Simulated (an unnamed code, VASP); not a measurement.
SiO2: VASP beside the unnamed code

```
Si O
1.0
     2.29844    0.00000    0.00000
    -1.14922    1.99051    0.00000
     0.00000    0.00000   32.00000
Si O
1 2
Direct
  0.00000 0.00000 0.50000
  0.33333 0.66667 0.53372
  0.33333 0.66667 0.46628
```

Alike in both runs: task single point; functional PBE; dispersion D3(BJ); k mesh 12 × 12 × 1; occupations gaussian, width 0.1 eV; no spin polarisation.

```csv
,VASP,unnamed code
version,VASP 6.6.1,unnamed code
potentials or method,"VASP PAW PBE potentials, release 64 (Si, O), cutoff 520 eV","scalar-relativistic, plane waves, PAW"
valence electrons in the cell,16,16
```

```csv
,VASP,unnamed code,unnamed code less VASP
gap on the k mesh at the Fermi level (eV),3.44,3.47,+0.030
least direct gap on the mesh (eV),4.41,4.48,+0.067
rms of the force components (eV/Å),0.494,0.441,-0.0531
```

Atom by atom the forces differ by 0.053 eV/Å (rms over components).

Time and hardware:

|  | VASP | unnamed code |
| --- | --- | --- |
| wall time | not given | 5 s |
| run on | 1 core | 1 thread |
| processor | Intel Xeon 8259CL | AMD EPYC 7R43 (Zen 3) |
| launch command | `mpirun -np 1 vasp_std > vasp.out` | `dft run input.yaml --threads 1 --pin off --max-ram 2560MiB --backend cpu --events-out ev --progress --plain --runs-dir out` |

Each run was timed once on a shared host, so it is rough. A run may also have computed things that aren't shown. The unnamed code was a development build. These times show the scale of the cost.
